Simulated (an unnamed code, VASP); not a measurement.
**Two plane-wave programs on Zr2N**

```
CELL_PARAMETERS angstrom
5.41169 0.06418 -0.01060
0.06418 5.36851 0.01709
-0.00648 0.01045 3.33232
ATOMIC_POSITIONS crystal
Zr 0.30532 0.29893 0.00789
Zr 0.71034 0.68743 0.99757
Zr 0.80291 0.21492 0.51133
Zr 0.20677 0.79505 0.48916
N 0.00117 0.00493 0.99965
N 0.50060 0.51026 0.50577
```

Change from the starting cell: kmesh displaced: [1, 1, 2] Gamma-centred.

Alike in both runs: task single point; functional r2SCAN; k mesh 1 × 1 × 2; occupations gaussian, width 0.1 eV; no spin polarisation.

|  | VASP | unnamed code |
| --- | --- | --- |
| version | VASP 6.6.1 | unnamed code |
| potentials or method | VASP PAW PBE potentials, release 64 (Zr_sv, N), cutoff 520 eV | scalar-relativistic, plane waves, PAW |
| valence electrons in the cell | 58 | 58 |

|  | VASP | unnamed code | unnamed code less VASP |
| --- | --- | --- | --- |
| gap on the k mesh at the Fermi level (eV) | none | none | - |
| pressure (GPa) | 4.0 | 3.8 | -0.15 |
| traceless stress, the component that is largest in VASP (GPa) | -5.61 | -5.64 | -0.038 |
| rms of the force components (eV/Å) | 0.803 | 0.803 | -0.0006 |

VASP's potentials were made for PBE, not for r2SCAN. Atom by atom the forces differ by 0.007 eV/Å (rms over components). A gap of «none» marks a metal or a gap that the smearing closes. With one functional, cell and mesh, what is left measures potentials, basis and numerics.

The k mesh is coarse, so the values compare programs but aren't converged.

Run times:

- unnamed code: 2.7 s of wall time on 1 thread of an AMD EPYC 9R45 (Zen 5), started by `dft run input.yaml --threads 1 --pin off --max-ram 2560MiB --backend cpu --events-out ev --progress --plain --runs-dir out`.

Each time is that of a single run on a shared host, so it is rough. A time includes anything else that the run computed. The unnamed code was a development build.
